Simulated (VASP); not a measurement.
A run of VASP 6.6.1 is set up as follows.

The input INCAR:

```
SYSTEM = Ge
PREC     = Accurate       ! precision mode
ENCUT    = 500            ! plane-wave cutoff, eV
EDIFF    = 1E-6           ! SCF threshold, eV
ISMEAR   = 0              ! smearing method
SIGMA    = 0.01           ! smearing width, eV
LREAL    = .False.        ! projectors in reciprocal space
LASPH    = .True.         ! aspherical terms in the spheres
NELM     = 120            ! most SCF steps
ALGO     = Normal         ! electronic algorithm
ISIF     = 2              ! what is computed and relaxed
LWAVE    = .False.        ! write WAVECAR
LCHARG   = .True.         ! write CHGCAR
GGA      = PS             ! functional
LELF     = .True.         ! ELF
LVHAR    = .True.       
NBANDS   = 36             ! bands
GGA_COMPAT= .False.
```

KPOINTS

```
Automatic mesh
0
Gamma
  12 12 6
  0 0 0
```

POSCAR

```
Ge
1.0
    3.9900000000      0.0000000000      0.0000000000
   -1.9950000000      3.4554413611      0.0000000000
    0.0000000000      0.0000000000      6.5800000000
Ge
4
Direct
    0.3333333333      0.6666666667     -0.0001530323
    0.6666666667      0.3333333333      0.4998469677
    0.3333333333      0.6666666667      0.3741530323
    0.6666666667      0.3333333333      0.8741530323
```

Potentials or basis: VASP PAW PBE potentials, release 64 (Ge_d).

Launch:

```bash
$ cat potpaw_PBE.64/Ge_d/POTCAR > POTCAR
$ mpirun -np 1 vasp_std > vasp.out
```

Problem. What does it give for the pressure?

Solution. 0.2 GPa.

Problem. What does it give for the largest force?

Solution. 0.003 eV/Å.

Problem. Predict the band gap on the k mesh.

Solution. Zero (bands 28 and 29 overlap by 0.07 eV).

Forces in eV/Å, atoms in the order of the input:
```
Ge   0.000  0.000 -0.003
Ge   0.000  0.000 -0.003
Ge   0.000  0.000  0.003
Ge   0.000  0.000  0.003
```

Caveat: semilocal functionals underestimate gaps, and a narrow one can read as zero; the PAW data sets were made with another functional, which shifts forces and pressure a little.

Time and hardware: the PBEsol single point behind this (4 atoms in its input) took 5.1 min on one MPI rank of Intel Xeon 8481C. The host was shared, so the time is rough.
